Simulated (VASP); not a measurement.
# Ge2Sb2Te (Immm) in VASP: single point with PBE

Aim: the single point of Ge2Sb2Te with PBE.

Everything below comes from runs of VASP 6.6.1. Logs are shortened: lines on timing, memory, paths and dates and some standing lists are left out, and cuts for length are marked.

## Step 1: The cell of the first run

The structure is orthorhombic, space group Immm (No. 71). The conventional cell has a = 5.266 Å, b = 6.561 Å, c = 7.418 Å, α = 90.00°, β = 90.00°, γ = 90.00°. Within 3.5 Å of Ge (site symmetry m2m) lie 1 Ge at 2.66 Å and 6 Sb at 2.86 to 3.37 Å and 2 Te at 3.28 Å. Sb (site symmetry mm2) has 6 Ge at 2.86 to 3.37 Å and 1 Sb at 3.24 Å and 4 Te at 3.36 to 3.66 Å within 3.8 Å. Within 4.3 Å of Te (site symmetry mmm) lie 8 Ge at 3.28 to 3.94 Å and 8 Sb at 3.36 to 3.66 Å.

## Step 2: Single point, PBE

Contents of INCAR:

```
SYSTEM = Ge2Sb2Te
ALGO     = Normal         ! electronic algorithm
EDIFF    = 1E-6           ! SCF threshold, eV
ENCUT    = 500            ! plane-wave cutoff, eV
GGA      = PE             ! functional
GGA_COMPAT= .FALSE.      
ISIF     = 2              ! what is computed and relaxed
ISMEAR   = 0              ! smearing method
LASPH    = .TRUE.         ! aspherical terms in the spheres
LCHARG   = .FALSE.        ! write CHGCAR
LREAL    = .FALSE.        ! projectors in reciprocal space
LWAVE    = .FALSE.        ! write WAVECAR
NBANDS   = 30             ! bands
NELM     = 120            ! most SCF steps
PREC     = Accurate       ! precision mode
SIGMA    = 0.2            ! smearing width, eV
```

Contents of KPOINTS:

```
k-points
0
G
  4 4 4
  0 0 0
```

Contents of POSCAR:

```
Ge2Sb2Te
1.0
   -2.6329809065      3.2806433241      3.7089705945
    2.6329809065     -3.2806433241      3.7089705945
    2.6329809065      3.2806433241     -3.7089705945
Ge Sb Te
2 2 1
Direct
    0.7030321395      0.5000000000      0.2030321395
    0.2969678605      0.5000000000      0.7969678605
    0.2817363908      0.7817363908      0.5000000000
    0.7182636092      0.2182636092      0.5000000000
    0.0000000000      0.0000000000      0.0000000000
```

Potentials or basis: VASP PAW PBE potentials, release 64 (Ge_d, Sb, Te).

Launch:

```bash
$ cat potpaw_PBE.64/Ge_d/POTCAR potpaw_PBE.64/Sb/POTCAR potpaw_PBE.64/Te/POTCAR > POTCAR
$ mpirun -np 1 vasp_std > vasp.out
```

OUTCAR:

```text
SYSTEM = Ge2Sb2Te
   EDIFF = 1E-6
   ENCUT = 500
   GGA = PE
   ISIF = 2
   ISMEAR = 0
   LASPH = .TRUE.
   LREAL = .FALSE.
   NELM = 120
   PREC = Accurate

 ion  position               nearest neighbor table
   1  0.703  0.500  0.203-   2 2.66   3 2.86   4 2.86   5 3.28   5 3.28
   2  0.297  0.500  0.797-   1 2.66   3 2.86   4 2.86   5 3.28   5 3.28
   3  0.282  0.782  0.500-   2 2.86   1 2.86   4 3.24   5 3.36   5 3.36   5 3.66   5 3.66
   4  0.718  0.218  0.500-   2 2.86   1 2.86   3 3.24   5 3.36   5 3.36   5 3.66   5 3.66
   5  0.000  0.000  0.000-   2 3.28   1 3.28   2 3.28   1 3.28   3 3.36   4 3.36   3 3.36   4 3.36
                             4 3.66   3 3.66   4 3.66   3 3.66

  LATTYP: Found a body centered orthorhombic cell.
 ALAT       =     5.2659618130
 B/A-ratio  =     1.2459806738
 C/A-ratio  =     1.4086583710

  Lattice vectors:

 A1 = (  -2.6329809065,   3.2806433241,   3.7089705945)
 A2 = (   2.6329809065,  -3.2806433241,   3.7089705945)
 A3 = (   2.6329809065,   3.2806433241,  -3.7089705945)

Analysis of symmetry for initial positions (statically):
=====================================================================
 Subroutine PRICEL returns:
 Original cell was already a primitive cell.

 Routine SETGRP: Setting up the symmetry group for a
 body centered orthorhombic supercell.

 Subroutine GETGRP returns: Found  8 space group operations
 (whereof  8 operations were pure point group operations)
 out of a pool of  8 trial point group operations.

The static configuration has the point symmetry D_2h.

Analysis of symmetry for dynamics (positions and initial velocities):
=====================================================================
 Subroutine PRICEL returns:
 Original cell was already a primitive cell.

 Routine SETGRP: Setting up the symmetry group for a
 body centered orthorhombic supercell.

 Subroutine GETGRP returns: Found  8 space group operations
 (whereof  8 operations were pure point group operations)
 out of a pool of  8 trial point group operations.

The dynamic configuration has the point symmetry D_2h.

 Subroutine INISYM returns: Found  8 space group operations
 (whereof  8 operations are pure point group operations),
 and found     1 'primitive' translations

----------------------------------------------------------------------------------------

                                     Primitive cell

  volume of cell :     128.1504

  direct lattice vectors                    reciprocal lattice vectors
    -2.632980906  3.280643324  3.708970595     0.000000000  0.152409132  0.134808294
     2.632980906 -3.280643324  3.708970595     0.189898832  0.000000000  0.134808294
     2.632980906  3.280643324 -3.708970595     0.189898832  0.152409132  0.000000000

  length of vectors
     5.608179022  5.608179022  5.608179022     0.203474371  0.232883754  0.243495606

  position of ions in fractional coordinates (direct lattice)
     0.703032140  0.500000000  0.203032140
     0.296967860  0.500000000  0.796967860
     0.281736391  0.781736391  0.500000000
     0.718263609  0.218263609  0.500000000
     0.000000000  0.000000000  0.000000000

  ion indices of the primitive-cell ions
   primitive index   ion index
                 1           1
                 2           2
                 3           3
                 4           4
                 5           5

----------------------------------------------------------------------------------------

 KPOINTS: k-points

Automatic generation of k-mesh.
 Grid dimensions read from file:
 generate k-points for:    4    4    4

 Generating k-lattice:

  Cartesian coordinates                     Fractional coordinates (reciprocal lattice)
     0.000000000  0.038102283  0.033702074     0.250000000  0.000000000 -0.000000000
     0.047474708  0.000000000  0.033702074     0.000000000  0.250000000  0.000000000
     0.047474708  0.038102283  0.000000000    -0.000000000  0.000000000  0.250000000

  Length of vectors
     0.050868593  0.058220938  0.060873901

  Shift w.r.t. Gamma in fractional coordinates (k-lattice)
     0.000000000  0.000000000  0.000000000

 Subroutine IBZKPT returns following result:
 ===========================================

 Found     18 irreducible k-points:

 Following reciprocal coordinates:
            Coordinates               Weight
  0.000000  0.000000  0.000000      1.000000
  0.250000  0.000000  0.000000      4.000000
  0.500000  0.000000  0.000000      2.000000
 -0.000000  0.250000  0.000000      4.000000
  0.250000  0.250000  0.000000      8.000000
  0.500000  0.250000  0.000000      8.000000
[... 10 lines left out ...]
 -0.250000 -0.250000  0.250000      2.000000
  0.500000  0.500000  0.500000      1.000000
   k-points           NKPTS =     18   k-points in BZ     NKDIM =     18   number of bands    NBANDS=     30
   number of dos      NEDOS =    301   number of ions     NIONS =      5
   total plane-waves  NPLWV =  74088
   dimension x,y,z NGX =    42 NGY =   42 NGZ =   42
   dimension x,y,z NGXF=    84 NGYF=   84 NGZF=   84
   ions per type =               2   2   1
   NGX,Y,Z   is equivalent  to a cutoff of  12.45, 12.45, 12.45 a.u.
   NGXF,Y,Z  is equivalent  to a cutoff of  24.90, 24.90, 24.90 a.u.
 SYSTEM =  Ge2Sb2Te
   PREC   = accura    normal or accurate (medium, high low for compatibility)
   ISTART =      0    job   : 0-new  1-cont  2-samecut
   ICHARG =      2    charge: 1-file 2-atom 10-const
   ISPIN  =      1    spin polarized calculation?
   LNONCOLLINEAR =      F non collinear calculations
   LSORBIT =      F    spin-orbit coupling
   LASPH  =      T    aspherical Exc in radial PAW
   ENCUT  =  500.0 eV  36.75 Ry    6.06 a.u.  10.23 10.23 10.23*2*pi/ulx,y,z
   NELM   =    120;   NELMIN=  2; NELMDL= -5     # of ELM steps
   EDIFF  = 0.1E-05   stopping-criterion for ELM
   LREAL  =      F    real-space projection
   EDIFFG = 0.1E-04   stopping-criterion for IOM
   NSW    =      0    number of steps for IOM
   IBRION =     -1    ionic relax: 0-MD 1-quasi-New 2-CG
   NFREE  =      0    steps in history (QN), initial steepest desc. (CG)
   ISIF   =      2    stress and relaxation
   ISYM   =      2    0-nonsym 1-usesym 2-fastsym
   POTIM  = 0.5000    time-step for ionic-motion
   TEBEG  =    0.0;   TEEND  =   0.0 temperature during run
   PSTRESS=    0.0 pullay stress
   NELECT =      44.0000    total number of electrons
   NUPDOWN=      -1.0000    fix difference up-down
   EMIN   =  10.00;   EMAX   =-10.00  energy-range for DOS
   EFERMI =   0.00;   METHOD = LEGACY
   ISMEAR =     0;   SIGMA  =   0.20  broadening in eV -4-tet -1-fermi 0-gaus
   EFERMI_NEDOS =   21; number of points for ismear=-14 and -15
   IALGO  =     38    algorithm
   IMIX   =      4    mixing-type and parameters
     AMIX     =   0.40;   BMIX     =  1.00
     AMIX_MAG =   1.60;   BMIX_MAG =  1.00
  volume/ion in A,a.u.               =      25.63       172.96
  Fermi-wavevector in a.u.,A,eV,Ry     =   1.146355  2.166296 17.879812  1.314129
  Thomas-Fermi vector in A             =   2.283039
   LORBIT       =      0    0 simple, 1 ext, 2 COOP (PROOUT), +10 PAW based schemes
   GGA     = PE    functional components
   LHFCALC =     F    Hartree Fock is set to
   AEXX    =    0.0000 exact exchange contribution
   IVDW    =     0    specifies the selected vdW correction
   LEPSILON=     F    determine dielectric tensor
   LRPA    =     F    only Hartree local field effects (RPA)
 non-spin polarized calculation
 Gauss-broadening in eV      SIGMA  =   0.20
  energy-cutoff  :      500.00
  volume of cell :      128.15
 maximum number of plane-waves:      3284
 NGX is ok and might be reduce to    42
   NGX = 21   NGY = 21   NGZ = 21

 number of electron      44.0000008 magnetization

 Free energy of the ion-electron system (eV)
  ---------------------------------------------------
  ext. energy  EPLUGINS =         0.00000000
  ---------------------------------------------------
  free energy    TOTEN  =       -19.07156610 eV

  energy without entropy =      -19.03006401  energy(sigma->0) =      -19.05081506

 E-fermi :   7.0095     XC(G=0): -10.1877

 val. band max:        6.9895585208   @ k =  -0.2500  -0.2500   0.2500
 cond. band min:       7.0375630725   @ k =   0.5000   0.5000   0.5000
 fundamental gap:      0.0480045517
 Fermi energy:         7.0094706113

 k-point     1 :       0.0000    0.0000    0.0000
  band No.  band energies     occupation
      1     -17.8143      2.00000
      2     -17.7824      2.00000
      3     -17.7585      2.00000
      4     -17.7522      2.00000
      5     -17.7453      2.00000
      6     -17.7433      2.00000
[... 22 lines left out ...]
     29      12.0565      0.00000
     30      13.3886      0.00000

 k-point     2 :       0.2500    0.0000    0.0000
  band No.  band energies     occupation
      1     -17.8126      2.00000
      2     -17.7816      2.00000
      3     -17.7588      2.00000
      4     -17.7517      2.00000
      5     -17.7457      2.00000
      6     -17.7418      2.00000
[... 22 lines left out ...]
     29      11.8117      0.00000
     30      12.6380      0.00000

 k-point     3 :       0.5000    0.0000    0.0000
  band No.  band energies     occupation
      1     -17.8108      2.00000
      2     -17.7808      2.00000
      3     -17.7591      2.00000
      4     -17.7512      2.00000
      5     -17.7461      2.00000
      6     -17.7402      2.00000
[... 22 lines left out ...]
     29      11.6792      0.00000
     30      12.4355      0.00000

 k-point     4 :      -0.0000    0.2500    0.0000
  band No.  band energies     occupation
      1     -17.8143      2.00000
      2     -17.7824      2.00000
      3     -17.7581      2.00000
      4     -17.7519      2.00000
      5     -17.7457      2.00000
      6     -17.7430      2.00000
[... 418 lines left out ...]
     29      10.1695      0.00000
     30      12.4533      0.00000

 k-point    17 :      -0.2500   -0.2500    0.2500
  band No.  band energies     occupation
      1     -17.8144      2.00000
      2     -17.7822      2.00000
      3     -17.7581      2.00000
      4     -17.7514      2.00000
      5     -17.7459      2.00000
      6     -17.7428      2.00000
[... 22 lines left out ...]
     29      11.2071      0.00000
     30      12.6041      0.00000

 k-point    18 :       0.5000    0.5000    0.5000
  band No.  band energies     occupation
      1     -17.8145      2.00000
      2     -17.7820      2.00000
      3     -17.7578      2.00000
      4     -17.7505      2.00000
      5     -17.7466      2.00000
      6     -17.7422      2.00000
[... 22 lines left out ...]
     29      11.1541      0.00000
     30      11.1639      0.00000

------------------------ aborting loop because EDIFF is reached ----------------------------------------

  FORCE on cell =-STRESS in cart. coord.  units (eV):
  Direction    XX          YY          ZZ          XY          YZ          ZX
  --------------------------------------------------------------------------------------
  -------------------------------------------------------------------------------------
  Total        0.2556122     -0.2775809     -0.3033682     -0.0000000      0.0000000      0.0000000
  in kB        3.1957441     -3.4704036     -3.7928053     -0.0000000      0.0000000      0.0000000
  external PRESSURE =      -1.3558216 kB  Pullay stress =       0.0000000 kB

 VOLUME and BASIS-vectors are now :
 -----------------------------------------------------------------------------
  energy-cutoff  :      500.00
  volume of cell :      128.15
      direct lattice vectors                 reciprocal lattice vectors
    -2.632980906  3.280643324  3.708970595     0.000000000  0.152409132  0.134808294
     2.632980906 -3.280643324  3.708970595     0.189898832  0.000000000  0.134808294
     2.632980906  3.280643324 -3.708970595     0.189898832  0.152409132  0.000000000

 POSITION                                       TOTAL-FORCE (eV/Angst)
 -----------------------------------------------------------------------------------
      0.00000      1.33215      3.70897         0.000000     -0.004645      0.000000
      2.63298      1.94849      0.00000        -0.000000      0.004645      0.000000
      2.63298     -0.00000      2.08990         0.000000      0.000000     -0.065013
      0.00000      3.28064      1.61907         0.000000     -0.000000      0.065013
      0.00000      0.00000      0.00000        -0.000000      0.000000      0.000000
 -----------------------------------------------------------------------------------
    total drift:                               -0.000000     -0.000000      0.000000

  FREE ENERGIE OF THE ION-ELECTRON SYSTEM (eV)
  ---------------------------------------------------
  free  energy   TOTEN  =       -19.0715660993 eV

  energy  without entropy=      -19.0300640109  energy(sigma->0) =      -19.05081506
```

Run time: 63 s. Hardware: 1 thread of Intel Xeon 6975P-C, shared host; peak memory 0.29 GiB.

What came out:

```
Free energy            : -19.0716 eV
Pressure               : -0.1 GPa
Largest force          : 0.065 eV/Å
Band gap on the k mesh : zero (band 22 reaches 7.62 eV, above the bottom of band 23 at 5.47 eV)
```

Forces in eV/Å, atoms in the order of the input:
```
Ge   0.000 -0.005  0.000
Ge   0.000  0.005  0.000
Sb   0.000  0.000 -0.065
Sb   0.000  0.000  0.065
Te   0.000  0.000  0.000
```

Caveat: the k points lie up to 0.38 Å⁻¹ apart; spin-orbit coupling is left out, which moves the levels of the heavy elements.
